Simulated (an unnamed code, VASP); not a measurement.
# Lu: VASP beside the unnamed code

```
Lu
1.0
     3.38239    0.00000    0.00000
    -1.69120    2.92924    0.00000
     0.00000    0.00000    5.25241
Lu
2
Direct
  0.33333 0.66667 0.25000
  0.66667 0.33333 0.75000
```

Alike in both runs: task single point; functional LDA; k mesh 7 × 7 × 4; occupations fermi-dirac, width 0.1 eV; no spin polarisation.

|  | VASP | unnamed code |
| --- | --- | --- |
| version | VASP 6.6.1 | unnamed code |
| potentials or method | VASP PAW PBE potentials, release 64 (Lu) | plane waves (420 eV) with PAW, scalar-relativistic |
| plane-wave cutoff (eV) | 520 | 420 |
| valence electrons in the cell | 50 | 50 |

VASP gave:

- pressure (GPa): 0.4

Problem. What did the unnamed code give for the same quantities?

Solution. Pressure (GPa): 0.1.

VASP's potentials were made for PBE, not for LDA, and the unnamed code warns of the same on its side. LDA's correlation is that of Perdew and Zunger in VASP and of Perdew and Wang (1992) in the unnamed code.

Spin-orbit coupling is off throughout.

How long it took:

|  | VASP | unnamed code |
| --- | --- | --- |
| wall time | not given | 0.62 s |
| run on | 1 core | 2 threads |
| processor | Intel Xeon Platinum 8488C (Sapphire Rapids) | AMD EPYC 9R45 (Zen 5) |
| launch command | `mpirun -np 1 vasp_std > vasp.out` | `dft run input.yaml --threads 2 --pin off --max-ram 5120MiB --backend cpu --events-out ev --progress --plain --runs-dir out` |

Each time is that of a single run on a host shared with other jobs, which can slow it. A run may also have computed things that aren't shown. The unnamed code was a development build. These times show the scale of the cost.
